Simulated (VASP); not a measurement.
# CdTe in VASP: single point with PBE+D3(BJ)

Aim: the single point of CdTe with PBE+D3(BJ).

Program: VASP 6.6.1. These are calculated values, not measurements. Logs are shortened: lines on timing, memory, paths and dates and some standing lists are left out, and cuts for length are marked.

## Step 1: The cell of the first run

The cell holds a slab with vacuum, 4 atoms: a = 4.680 Å, b = 4.680 Å, c = 18.560 Å, α = 90.00°, β = 90.00°, γ = 120.00°.

## Step 2: Single point, PBE+D3(BJ) (layers slid over each other)

INCAR reads:

```
PREC = Accurate ; ENCUT = 400
EDIFF = 1E-6 ; ISMEAR = 0
SIGMA = 0.05 ; LREAL = False
LASPH = True ; NELM = 120
ALGO = Normal ; ISIF = 2
LWAVE = False ; LCHARG = False
LDIPOL = True ; IDIPOL = 3
DIPOL = 0.5 0.5 0.390 ; GGA = PE
IVDW = 12 ; NBANDS = 26
GGA_COMPAT = False ; NELMDL = -8
```

KPOINTS reads:

```
regular mesh
0
Gamma
  6 6 1
```

POSCAR reads:

```
CdTe
1.0
    4.6795460501      0.0000000000      0.0000000000
   -2.3397730250      4.0526057576      0.0000000000
    0.0000000000      0.0000000000     18.5599064158
Cd Te
2 2
Direct
    0.3333333333      0.6666666667      0.2710117764
    0.4444444444      1.2222222222      0.5366355946
    0.6666666667      0.3333333333      0.2424581191
    0.7777777778      0.8888888889      0.5080819373
```

Potentials or basis: VASP PAW PBE potentials, release 64 (Cd, Te).

The run is started by

```sh
> cat potpaw_PBE.64/Cd/POTCAR potpaw_PBE.64/Te/POTCAR > POTCAR
> mpirun -np 1 vasp_std > vasp.out
```

OUTCAR:

```text
PREC = Accurate
   ENCUT = 400
   EDIFF = 1E-6
   ISMEAR = 0
   LREAL = False
   LASPH = True
   NELM = 120
   ISIF = 2
   GGA = PE
   IVDW = 12
   NELMDL = -8
 IVDW          = 12

 ion  position               nearest neighbor table
   1  0.333  0.667  0.271-   3 2.75   3 2.75   3 2.75
   2  0.444  0.222  0.537-   4 2.75   4 2.75   4 2.75
   3  0.667  0.333  0.242-   1 2.75   1 2.75   1 2.75
   4  0.778  0.889  0.508-   2 2.75   2 2.75   2 2.75

  LATTYP: Found a hexagonal cell.
 ALAT       =     4.6795460501
 C/A-ratio  =     3.9661766798

  Lattice vectors:

 A1 = (   4.6795460501,   0.0000000000,   0.0000000000)
 A2 = (  -2.3397730250,   4.0526057576,   0.0000000000)
 A3 = (   0.0000000000,   0.0000000000,  18.5599064158)

Analysis of symmetry for initial positions (statically):
=====================================================================
 Subroutine PRICEL returns:
 Original cell was already a primitive cell.

 Routine SETGRP: Setting up the symmetry group for a
 hexagonal supercell.

 Subroutine GETGRP returns: Found  2 space group operations
 (whereof  2 operations were pure point group operations)
 out of a pool of 24 trial point group operations.

The static configuration has the point symmetry C_1h.

Analysis of symmetry for dynamics (positions and initial velocities):
=====================================================================
 Subroutine PRICEL returns:
 Original cell was already a primitive cell.

 Routine SETGRP: Setting up the symmetry group for a
 hexagonal supercell.

 Subroutine GETGRP returns: Found  2 space group operations
 (whereof  2 operations were pure point group operations)
 out of a pool of 24 trial point group operations.

The dynamic configuration has the point symmetry C_1h.

 Subroutine INISYM returns: Found  2 space group operations
 (whereof  2 operations are pure point group operations),
 and found     1 'primitive' translations

----------------------------------------------------------------------------------------

                                     Primitive cell

  volume of cell :     351.9767

  direct lattice vectors                    reciprocal lattice vectors
     4.679546050  0.000000000  0.000000000     0.213695942  0.123377409  0.000000000
    -2.339773025  4.052605758  0.000000000     0.000000000  0.246754819  0.000000000
     0.000000000  0.000000000 18.559906416     0.000000000  0.000000000  0.053879582

  length of vectors
     4.679546050  4.679546050 18.559906416     0.246754819  0.246754819  0.053879582

  position of ions in fractional coordinates (direct lattice)
     0.333333333  0.666666667  0.271011776
     0.444444444  0.222222222  0.536635595
     0.666666667  0.333333333  0.242458119
     0.777777778  0.888888889  0.508081937

  ion indices of the primitive-cell ions
   primitive index   ion index
                 1           1
                 2           2
                 3           3
                 4           4

----------------------------------------------------------------------------------------

 KPOINTS: regular mesh

Automatic generation of k-mesh.
 Grid dimensions read from file:
 generate k-points for:    6    6    1

 Generating k-lattice:

  Cartesian coordinates                     Fractional coordinates (reciprocal lattice)
     0.035615990  0.020562902  0.000000000     0.166666667  0.000000000  0.000000000
     0.000000000  0.041125803  0.000000000     0.000000000  0.166666667  0.000000000
     0.000000000  0.000000000  0.053879582     0.000000000  0.000000000  1.000000000

  Length of vectors
     0.041125803  0.041125803  0.053879582

  Shift w.r.t. Gamma in fractional coordinates (k-lattice)
     0.000000000  0.000000000  0.000000000

 Subroutine IBZKPT returns following result:
 ===========================================

 Found     13 irreducible k-points:

 Following reciprocal coordinates:
            Coordinates               Weight
  0.000000  0.000000  0.000000      1.000000
  0.166667  0.000000  0.000000      2.000000
  0.000000  0.166667  0.000000      4.000000
  0.333333 -0.000000  0.000000      2.000000
  0.000000  0.333333  0.000000      4.000000
  0.500000 -0.000000  0.000000      1.000000
  0.000000  0.500000  0.000000      2.000000
  0.166667  0.166667  0.000000      4.000000
 -0.166667  0.333333  0.000000      2.000000
  0.333333  0.166667  0.000000      4.000000
 -0.166667  0.500000  0.000000      4.000000
  0.500000  0.333333  0.000000      4.000000
  0.333333  0.333333  0.000000      2.000000
   k-points           NKPTS =     13   k-points in BZ     NKDIM =     13   number of bands    NBANDS=     26
   number of dos      NEDOS =    301   number of ions     NIONS =      4
   total plane-waves  NPLWV = 129024
   dimension x,y,z NGX =    32 NGY =   32 NGZ =  126
   dimension x,y,z NGXF=    64 NGYF=   64 NGZF=  252
   ions per type =               2   2
   NGX,Y,Z   is equivalent  to a cutoff of  11.37, 11.37, 11.29 a.u.
   NGXF,Y,Z  is equivalent  to a cutoff of  22.74, 22.74, 22.57 a.u.
 SYSTEM =  unknown system
   PREC   = accura    normal or accurate (medium, high low for compatibility)
   ISTART =      0    job   : 0-new  1-cont  2-samecut
   ICHARG =      2    charge: 1-file 2-atom 10-const
   ISPIN  =      1    spin polarized calculation?
   LNONCOLLINEAR =      F non collinear calculations
   LSORBIT =      F    spin-orbit coupling
   LASPH  =      T    aspherical Exc in radial PAW
   ENCUT  =  400.0 eV  29.40 Ry    5.42 a.u.   7.63  7.63 30.27*2*pi/ulx,y,z
   NELM   =    120;   NELMIN=  2; NELMDL= -8     # of ELM steps
   EDIFF  = 0.1E-05   stopping-criterion for ELM
   LREAL  =      F    real-space projection
   EDIFFG = 0.1E-04   stopping-criterion for IOM
   NSW    =      0    number of steps for IOM
   IBRION =     -1    ionic relax: 0-MD 1-quasi-New 2-CG
   NFREE  =      0    steps in history (QN), initial steepest desc. (CG)
   ISIF   =      2    stress and relaxation
   ISYM   =      2    0-nonsym 1-usesym 2-fastsym
   POTIM  = 0.5000    time-step for ionic-motion
   TEBEG  =    0.0;   TEEND  =   0.0 temperature during run
   PSTRESS=    0.0 pullay stress
   NELECT =      36.0000    total number of electrons
   NUPDOWN=      -1.0000    fix difference up-down
   EMIN   =  10.00;   EMAX   =-10.00  energy-range for DOS
   EFERMI =   0.00;   METHOD = LEGACY
   ISMEAR =     0;   SIGMA  =   0.05  broadening in eV -4-tet -1-fermi 0-gaus
   EFERMI_NEDOS =   21; number of points for ismear=-14 and -15
   IALGO  =     38    algorithm
   IMIX   =      4    mixing-type and parameters
     AMIX     =   0.40;   BMIX     =  1.00
     AMIX_MAG =   1.60;   BMIX_MAG =  1.00
  volume/ion in A,a.u.               =      87.99       593.81
  Fermi-wavevector in a.u.,A,eV,Ry     =   0.765604  1.446782  7.975055  0.586150
  Thomas-Fermi vector in A             =   1.865761
   LORBIT       =      0    0 simple, 1 ext, 2 COOP (PROOUT), +10 PAW based schemes
   GGA     = PE    functional components
   LHFCALC =     F    Hartree Fock is set to
   AEXX    =    0.0000 exact exchange contribution
   IVDW    =    12    specifies the selected vdW correction
   LEPSILON=     F    determine dielectric tensor
   LRPA    =     F    only Hartree local field effects (RPA)
 non-spin polarized calculation
 Gauss-broadening in eV      SIGMA  =   0.05
  energy-cutoff  :      400.00
  volume of cell :      351.98
 maximum number of plane-waves:      6421
 NGX is ok and might be reduce to    32
   NGX = 15   NGY = 15   NGZ = 61

 number of electron      36.0000005 magnetization

 dipolmoment           0.000000      0.000000     -0.156701 electrons x Angstroem

 Free energy of the ion-electron system (eV)
  ---------------------------------------------------
  ext. energy  EPLUGINS =         0.00000000
  ---------------------------------------------------
  free energy    TOTEN  =        -8.63535488 eV

  energy without entropy =       -8.63535488  energy(sigma->0) =       -8.63535488

 E-fermi :  -1.9133     XC(G=0):  -4.1508

 val. band max:       -2.1790402460   @ k =   0.0000   0.0000   0.0000
 cond. band min:      -1.6234815202   @ k =   0.0000   0.0000   0.0000
 fundamental gap:      0.5555587258
 Fermi energy:        -1.9132584651

 k-point     1 :       0.0000    0.0000    0.0000
  band No.  band energies     occupation
      1     -13.2922      2.00000
      2     -12.5442      2.00000
      3     -10.9414      2.00000
      4     -10.9411      2.00000
      5     -10.6776      2.00000
      6     -10.6775      2.00000
[... 18 lines left out ...]
     25       2.7773      0.00000
     26       3.1918      0.00000

 k-point     2 :       0.1667    0.0000    0.0000
  band No.  band energies     occupation
      1     -13.2208      2.00000
      2     -12.4731      2.00000
      3     -10.9110      2.00000
      4     -10.9079      2.00000
      5     -10.6898      2.00000
      6     -10.6780      2.00000
[... 18 lines left out ...]
     25       3.0234      0.00000
     26       3.1371      0.00000

 k-point     3 :       0.0000    0.1667    0.0000
  band No.  band energies     occupation
      1     -13.2209      2.00000
      2     -12.4731      2.00000
      3     -10.9112      2.00000
      4     -10.9077      2.00000
      5     -10.6898      2.00000
      6     -10.6780      2.00000
[... 253 lines left out ...]
 k-point    12 :       0.5000    0.3333    0.0000
  band No.  band energies     occupation
      1     -13.0126      2.00000
      2     -12.2654      2.00000
      3     -10.8267      2.00000
      4     -10.7844      2.00000
      5     -10.7123      2.00000
      6     -10.6802      2.00000
[... 18 lines left out ...]
     25       4.0289      0.00000
     26       4.1731      0.00000

 k-point    13 :       0.3333    0.3333    0.0000
  band No.  band energies     occupation
      1     -12.9796      2.00000
      2     -12.2325      2.00000
      3     -10.8054      2.00000
      4     -10.7784      2.00000
      5     -10.7119      2.00000
      6     -10.6903      2.00000
[... 18 lines left out ...]
     25       4.0095      0.00000
     26       4.3159      0.00000

------------------------ aborting loop because EDIFF is reached ----------------------------------------

 vacuum level on the upper side and lower side of the slab       (xc-potential included)        -0.899         0.534

 Edisp (eV)   -0.75801

 E8    (eV) :    -0.3471

  FORCE on cell =-STRESS in cart. coord.  units (eV):
  Direction    XX          YY          ZZ          XY          YZ          ZX
  --------------------------------------------------------------------------------------
  -------------------------------------------------------------------------------------
  Total      -0.25885    -0.21756    -0.86973    -0.03576    -0.01298    -0.02248
  in kB      -1.17828    -0.99032    -3.95896    -0.16278    -0.05907    -0.10232
  external pressure =       -2.04 kB  Pullay stress =        0.00 kB

 VOLUME and BASIS-vectors are now :
 -----------------------------------------------------------------------------
  energy-cutoff  :      400.00
  volume of cell :      351.98
      direct lattice vectors                 reciprocal lattice vectors
     4.679546050  0.000000000  0.000000000     0.213695942  0.123377409  0.000000000
    -2.339773025  4.052605758  0.000000000     0.000000000  0.246754819  0.000000000
     0.000000000  0.000000000 18.559906416     0.000000000  0.000000000  0.053879582

 POSITION                                       TOTAL-FORCE (eV/Angst)
 -----------------------------------------------------------------------------------
     -0.00000      2.70174      5.02995         0.007863      0.004540      0.093805
      1.55985      0.90058      9.95991         0.008299      0.004791     -0.031669
      2.33977      1.35087      4.50000        -0.002079     -0.001200      0.033858
      1.55985      3.60232      9.42995        -0.014083     -0.008131     -0.095993
 -----------------------------------------------------------------------------------
    total drift:                                0.000759      0.000439      0.000750

  FREE ENERGIE OF THE ION-ELECTRON SYSTEM (eV)
  ---------------------------------------------------
  free  energy   TOTEN  =        -9.3933636389 eV

  energy  without entropy=       -9.3933636389  energy(sigma->0) =       -9.39336364

 vacuum level on the upper side and lower side of the slab         1.940         3.433
```

Run time: 2.5 min. Hardware: 1 thread of Intel Xeon 8481C, shared host; peak memory 0.39 GiB.

What came out:

- Free energy: -9.3934 eV
- Largest force: 0.097 eV/Å
- Band gap on the k mesh: 0.56 eV
- Dispersion energy per atom: -0.190 eV

Forces on the atoms (eV/Å):
```
Cd   0.008  0.005  0.094
Cd   0.008  0.005 -0.032
Te  -0.002 -0.001  0.034
Te  -0.014 -0.008 -0.096
```

Levels at points of the mesh, in eV from the valence-band top:
```
           k point  band 15  band 16  band 17  band 18  band 19  band 20  band 21  band 22
(0.00, 0.00, 0.00)    -0.75    -0.75     0.00     0.00     0.56     1.29     3.36     4.60
(0.50, 0.00, 0.00)    -1.83    -1.14    -1.08    -0.32     1.77     2.52     2.86     3.66
(0.00, 0.50, 0.00)    -1.83    -1.12    -1.06    -0.36     1.76     2.59     2.85     3.64
```

Caveat: the cell differs from its parent crystal (layers slid over each other); semilocal functionals underestimate gaps, and a narrow one can read as zero; spin-orbit coupling is left out, which moves the levels of the heavy elements.
